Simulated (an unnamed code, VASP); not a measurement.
# Two plane-wave programs on AlGaN2

```xyz
4
Lattice="3.2399 0.0000 0.0000 0.0000 3.1304 0.0000 0.0000 0.0000 4.2688" Properties=species:S:1:pos:R:3 pbc="T T T"
Al    1.6199    1.5652    2.1241
Ga    0.0000    0.0000   -0.0119
N     1.6199    0.0000    3.1670
N     0.0000    1.5652    1.1241
```

Alike in both runs: task single point; functional LDA; k mesh 8 × 8 × 6; occupations gaussian, width 0.02 eV; no spin polarisation.

|  | VASP | unnamed code |
| --- | --- | --- |
| version | VASP 6.6.1 | unnamed code |
| potentials or method | VASP PAW LDA potentials, release 64 (Al, Ga_d, N), cutoff 520 eV | scalar-relativistic, plane waves, PAW |
| valence electrons in the cell | 26 | 26 |

|  | VASP | unnamed code | unnamed code less VASP |
| --- | --- | --- | --- |
| gap on the k mesh at the Fermi level (eV) | 2.83 | 2.82 | -0.010 |
| least direct gap on the mesh (eV) | 2.83 | 2.82 | -0.010 |
| pressure (GPa) | -2.9 | -3.7 | -0.81 |
| traceless stress, the component that is largest in VASP (GPa) | -7.50 | -7.45 | +0.049 |
| rms of the force components (eV/Å) | 0.012 | 0.000 | -0.0122 |

LDA's correlation is that of Perdew and Zunger in VASP and of Perdew and Wang (1992) in the unnamed code. Atom by atom the forces differ by 0.012 eV/Å (rms over components).

Run times:

- unnamed code: 14 s of wall time on 1 thread of an Intel Xeon 6975P-C (Granite Rapids), started by `dft run input.yaml --threads 1 --pin off --max-ram 2560MiB --backend cpu --events-out ev --progress --plain --runs-dir out`.

Each time is that of a single run on a host shared with other jobs, which can slow it. A run may also have computed things that aren't shown. The unnamed code was a development build. These times show the scale of the cost.
